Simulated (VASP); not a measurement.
# Ni (Fm-3m) in VASP: notebook

Runs on Ni. Level: LDA. Tasks: single point.

All numbers are computed with VASP 6.6.1; they aren't measurements. Logs are shortened: lines on timing, memory, paths and dates and some standing lists are left out, and cuts for length are marked.

## 1. The cell of the first run

It takes space group Fm-3m (No. 225, cubic). Conventional cell: a = 3.271 Å, b = 3.271 Å, c = 3.271 Å, α = 90.00°, β = 90.00°, γ = 90.00°. Ni (site symmetry m-3m) has 12 Ni at 2.31 Å within 3.1 Å.

## 2. Single point, LDA (volume scaled by 0.8)

INCAR reads:

```
PREC     = Accurate       # precision mode
ENCUT    = 520            # plane-wave cutoff, eV
EDIFF    = 1E-7           # SCF threshold, eV
ISMEAR   = -1             # smearing method
SIGMA    = 0.1            # smearing width, eV
LREAL    = F              # projectors in reciprocal space
LASPH    = T              # aspherical terms in the spheres
NELM     = 60             # most SCF steps
ALGO     = Normal         # electronic algorithm
ISIF     = 2              # what is computed and relaxed
LWAVE    = F              # write WAVECAR
LCHARG   = F              # write CHGCAR
NBANDS   = 11             # bands
```

KPOINTS reads:

```
regular mesh
0
Gamma
  16 16 16
```

POSCAR reads:

```
Ni
1.0
    0.0000000000      1.6356355643      1.6356355643
    1.6356355643      0.0000000000      1.6356355643
    1.6356355643      1.6356355643      0.0000000000
Ni
1
Direct
    0.0000000000      0.0000000000      0.0000000000
```

Potentials or basis: VASP PAW LDA potentials, release 64 (Ni).

Command:

```sh
$ cat potpaw_LDA.64/Ni/POTCAR > POTCAR
$ mpirun -np 1 vasp_std > vasp.out
```

OUTCAR:

```text
PREC = Accurate
   ENCUT = 520
   EDIFF = 1E-7
   ISMEAR = -1
   LREAL = F
   LASPH = T
   NELM = 60
   ISIF = 2

 ion  position               nearest neighbor table
   1  0.000  0.000  0.000-

  LATTYP: Found a face centered cubic cell.
 ALAT       =     3.2712711286

  Lattice vectors:

 A1 = (   0.0000000000,   1.6356355643,   1.6356355643)
 A2 = (   1.6356355643,   0.0000000000,   1.6356355643)
 A3 = (   1.6356355643,   1.6356355643,   0.0000000000)

Analysis of symmetry for initial positions (statically):
=====================================================================
 Subroutine PRICEL returns:
 Original cell was already a primitive cell.

 Routine SETGRP: Setting up the symmetry group for a
 face centered cubic supercell.

 Subroutine GETGRP returns: Found 48 space group operations
 (whereof 48 operations were pure point group operations)
 out of a pool of 48 trial point group operations.

The static configuration has the point symmetry O_h .

Analysis of symmetry for dynamics (positions and initial velocities):
=====================================================================
 Subroutine PRICEL returns:
 Original cell was already a primitive cell.

 Routine SETGRP: Setting up the symmetry group for a
 face centered cubic supercell.

 Subroutine GETGRP returns: Found 48 space group operations
 (whereof 48 operations were pure point group operations)
 out of a pool of 48 trial point group operations.

The dynamic configuration has the point symmetry O_h .

 Subroutine INISYM returns: Found 48 space group operations
 (whereof 48 operations are pure point group operations),
 and found     1 'primitive' translations

----------------------------------------------------------------------------------------

                                     Primitive cell

  volume of cell :       8.7516

  direct lattice vectors                    reciprocal lattice vectors
     0.000000000  1.635635564  1.635635564    -0.305691568  0.305691568  0.305691568
     1.635635564  0.000000000  1.635635564     0.305691568 -0.305691568  0.305691568
     1.635635564  1.635635564  0.000000000     0.305691568  0.305691568 -0.305691568

  length of vectors
     2.313137998  2.313137998  2.313137998     0.529473327  0.529473327  0.529473327

  position of ions in fractional coordinates (direct lattice)
     0.000000000  0.000000000  0.000000000

  ion indices of the primitive-cell ions
   primitive index   ion index
                 1           1

----------------------------------------------------------------------------------------

 KPOINTS: regular mesh

Automatic generation of k-mesh.
 Grid dimensions read from file:
 generate k-points for:   16   16   16

 Generating k-lattice:

  Cartesian coordinates                     Fractional coordinates (reciprocal lattice)
    -0.019105723  0.019105723  0.019105723     0.062500000  0.000000000  0.000000000
     0.019105723 -0.019105723  0.019105723     0.000000000  0.062500000  0.000000000
     0.019105723  0.019105723 -0.019105723     0.000000000  0.000000000  0.062500000

  Length of vectors
     0.033092083  0.033092083  0.033092083

  Shift w.r.t. Gamma in fractional coordinates (k-lattice)
     0.000000000  0.000000000  0.000000000

 Subroutine IBZKPT returns following result:
 ===========================================

 Found    145 irreducible k-points:

 Following reciprocal coordinates:
            Coordinates               Weight
  0.000000  0.000000  0.000000      1.000000
  0.062500  0.000000  0.000000      8.000000
  0.125000  0.000000  0.000000      8.000000
  0.187500  0.000000  0.000000      8.000000
  0.250000  0.000000  0.000000      8.000000
  0.312500  0.000000  0.000000      8.000000
[... 16 lines left out ...]
 -0.125000  0.062500  0.000000     24.000000
 -0.062500  0.062500  0.000000     12.000000
 [... further k-points ...]
   k-points           NKPTS =    145   k-points in BZ     NKDIM =    145   number of bands    NBANDS=     11
   number of dos      NEDOS =    301   number of ions     NIONS =      1
   total plane-waves  NPLWV =   5832
   dimension x,y,z NGX =    18 NGY =   18 NGZ =   18
   dimension x,y,z NGXF=    36 NGYF=   36 NGZF=   36
   ions per type =               1
   NGX,Y,Z   is equivalent  to a cutoff of  12.94, 12.94, 12.94 a.u.
   NGXF,Y,Z  is equivalent  to a cutoff of  25.87, 25.87, 25.87 a.u.
 SYSTEM =  unknown system
   PREC   = accura    normal or accurate (medium, high low for compatibility)
   ISTART =      0    job   : 0-new  1-cont  2-samecut
   ICHARG =      2    charge: 1-file 2-atom 10-const
   ISPIN  =      1    spin polarized calculation?
   LNONCOLLINEAR =      F non collinear calculations
   LSORBIT =      F    spin-orbit coupling
   LASPH  =      T    aspherical Exc in radial PAW
   ENCUT  =  520.0 eV  38.22 Ry    6.18 a.u.   4.30  4.30  4.30*2*pi/ulx,y,z
   NELM   =     60;   NELMIN=  2; NELMDL= -5     # of ELM steps
   EDIFF  = 0.1E-06   stopping-criterion for ELM
   LREAL  =      F    real-space projection
   EDIFFG = 0.1E-05   stopping-criterion for IOM
   NSW    =      0    number of steps for IOM
   IBRION =     -1    ionic relax: 0-MD 1-quasi-New 2-CG
   NFREE  =      0    steps in history (QN), initial steepest desc. (CG)
   ISIF   =      2    stress and relaxation
   ISYM   =      2    0-nonsym 1-usesym 2-fastsym
   POTIM  = 0.5000    time-step for ionic-motion
   TEBEG  =    0.0;   TEEND  =   0.0 temperature during run
   PSTRESS=    0.0 pullay stress
   NELECT =      10.0000    total number of electrons
   NUPDOWN=      -1.0000    fix difference up-down
   EMIN   =  10.00;   EMAX   =-10.00  energy-range for DOS
   EFERMI =   0.00;   METHOD = LEGACY
   ISMEAR =    -1;   SIGMA  =   0.10  broadening in eV -4-tet -1-fermi 0-gaus
   EFERMI_NEDOS =   21; number of points for ismear=-14 and -15
   IALGO  =     38    algorithm
   IMIX   =      4    mixing-type and parameters
     AMIX     =   0.40;   BMIX     =  1.00
     AMIX_MAG =   1.60;   BMIX_MAG =  1.00
  volume/ion in A,a.u.               =       8.75        59.06
  Fermi-wavevector in a.u.,A,eV,Ry     =   1.711505  3.234276 39.854878  2.929251
  Thomas-Fermi vector in A             =   2.789607
   LORBIT       =      0    0 simple, 1 ext, 2 COOP (PROOUT), +10 PAW based schemes
   GGA     = CA    functional components
   LHFCALC =     F    Hartree Fock is set to
   AEXX    =    0.0000 exact exchange contribution
   IVDW    =     0    specifies the selected vdW correction
   LEPSILON=     F    determine dielectric tensor
   LRPA    =     F    only Hartree local field effects (RPA)
 non-spin polarized calculation
  energy-cutoff  :      520.00
  volume of cell :        8.75
 maximum number of plane-waves:       259
 NGX is ok and might be reduce to    18
   NGX =  9   NGY =  9   NGZ =  9

 number of electron      10.0000000 magnetization

 number of electron       9.9999992 magnetization

 Free energy of the ion-electron system (eV)
  ---------------------------------------------------
  ext. energy  EPLUGINS =         0.00000000
  ---------------------------------------------------
  free energy    TOTEN  =        -6.42653525 eV

  energy without entropy =       -6.35009650  energy(sigma->0) =       -6.38831587

 E-fermi :  12.4320     XC(G=0): -14.9524

 val. band max:       12.4317240186   @ k =  -0.3750   0.3750   0.1250
 cond. band min:      12.4406576422   @ k =   0.3750   0.3125   0.0000
 fundamental gap:      0.0089336236
 Fermi energy:        12.4320272301

 k-point     1 :       0.0000    0.0000    0.0000
  band No.  band energies     occupation
      1       1.9533      2.00000
      2       9.8264      2.00000
      3       9.8264      2.00000
      4       9.8264      2.00000
      5      11.3861      1.99994
      6      11.3861      1.99994
      7      38.0724      0.00000
      8      43.6386      0.00000
      9      43.6386      0.00000
     10      43.6386      0.00000
     11      47.7424      0.00000

 k-point     2 :       0.0625    0.0000    0.0000
  band No.  band energies     occupation
      1       2.1339      2.00000
      2       9.7664      2.00000
      3       9.8743      2.00000
      4       9.8743      2.00000
      5      11.3638      1.99995
      6      11.3638      1.99995
      7      37.7922      0.00000
      8      41.6441      0.00000
      9      43.4046      0.00000
     10      43.4046      0.00000
     11      48.1222      0.00000

 k-point     3 :       0.1250    0.0000    0.0000
  band No.  band energies     occupation
      1       2.6627      2.00000
      2       9.6085      2.00000
      3       9.9935      2.00000
      4       9.9935      2.00000
      5      11.3219      1.99997
      6      11.3219      1.99997
      7      36.0532      0.00000
      8      39.7736      0.00000
      9      42.9101      0.00000
     10      42.9101      0.00000
     11      48.1920      0.00000

 k-point     4 :       0.1875    0.0000    0.0000
  band No.  band energies     occupation
      1       3.4950      2.00000
      2       9.4190      2.00000
      3      10.1039      2.00000
      4      10.1039      2.00000
      5      11.3391      1.99996
      6      11.3391      1.99996
      7      32.8670      0.00000
      8      39.1077      0.00000
      9      42.4027      0.00000
     10      42.4027      0.00000
     11      48.2098      0.00000
[... 239 lines left out ...]
 k-point    22 :      -0.1875    0.0625    0.0000
  band No.  band energies     occupation
      1       3.9694      2.00000
      2       9.2915      2.00000
      3      10.1253      2.00000
      4      10.1956      2.00000
      5      11.1485      1.99999
      6      11.6165      1.99943
      7      31.8460      0.00000
      8      37.3083      0.00000
      9      41.6440      0.00000
     10      44.5010      0.00000
     11      46.2110      0.00000

 k-point    23 :      -0.1250    0.0625    0.0000
  band No.  band energies     occupation
      1       3.0620      2.00000
      2       9.4743      2.00000
      3      10.0830      2.00000
      4      10.0855      2.00000
      5      11.1520      1.99999
      6      11.4615      1.99988
      7      35.1475      0.00000
      8      38.0510      0.00000
      9      42.0086      0.00000
     10      44.5868      0.00000
     11      46.4862      0.00000

 k-point    24 :      -0.0625    0.0625    0.0000
  band No.  band energies     occupation
      1       2.4305      2.00000
      2       9.6585      2.00000
      3       9.9436      2.00000
      4       9.9676      2.00000
      5      11.2603      1.99998
      6      11.4060      1.99993
      7      37.2437      0.00000
      8      39.8427      0.00000
      9      42.2004      0.00000
     10      44.2929      0.00000
     11      47.3772      0.00000

 [... further k-points ...]
[... 5 lines left out ...]
  --------------------------------------------------------------------------------------
  -------------------------------------------------------------------------------------
  Total        2.5791616      2.5791616      2.5791616      0.0000000      0.0000000      0.0000000
  in kB      472.1712139    472.1712139    472.1712139      0.0000000      0.0000000      0.0000000
  external PRESSURE =     472.1712139 kB  Pullay stress =       0.0000000 kB

 VOLUME and BASIS-vectors are now :
 -----------------------------------------------------------------------------
  energy-cutoff  :      520.00
  volume of cell :        8.75
      direct lattice vectors                 reciprocal lattice vectors
     0.000000000  1.635635564  1.635635564    -0.305691568  0.305691568  0.305691568
     1.635635564  0.000000000  1.635635564     0.305691568 -0.305691568  0.305691568
     1.635635564  1.635635564  0.000000000     0.305691568  0.305691568 -0.305691568

 POSITION                                       TOTAL-FORCE (eV/Angst)
 -----------------------------------------------------------------------------------
      0.00000      0.00000      0.00000         0.000000      0.000000      0.000000
 -----------------------------------------------------------------------------------
    total drift:                                0.000000     -0.000000     -0.000000

  FREE ENERGIE OF THE ION-ELECTRON SYSTEM (eV)
  ---------------------------------------------------
  free  energy   TOTEN  =        -6.4265352473 eV

  energy  without entropy=       -6.3500965024  energy(sigma->0) =       -6.38831587
```

Run time: 12 s. Hardware: 1 thread of Intel Xeon Platinum 8259CL at 2.50GHz (Skylake/Cascade Lake), shared host; peak memory 0.12 GiB.

Results:

| Quantity | Value |
| --- | --- |
| Free energy | -6.4265 eV |
| Pressure | 47.2 GPa |
| Band gap on the k mesh | zero (band 5 reaches 12.66 eV, above the bottom of band 6 at 11.32 eV) |

Levels at points of the mesh, in eV from the Fermi level:
```
           k point  band 1  band 2  band 3  band 4  band 5  band 6  band 7  band 8  band 9  band 10
(0.00, 0.00, 0.00)  -10.48   -2.61   -2.61   -2.61   -1.05   -1.05   25.64   31.21   31.21    31.21
(0.50, 0.00, 0.00)   -5.88   -2.67   -2.67   -0.55   -0.03   -0.03    7.77   24.05   28.71    28.71
(0.50, 0.50, 0.00)   -5.88   -5.14   -0.03    0.22    0.22    2.76   11.66   17.06   17.06    23.03
```

Caveat: the run has no spin polarisation.

(Continued in part 2 of 2.)
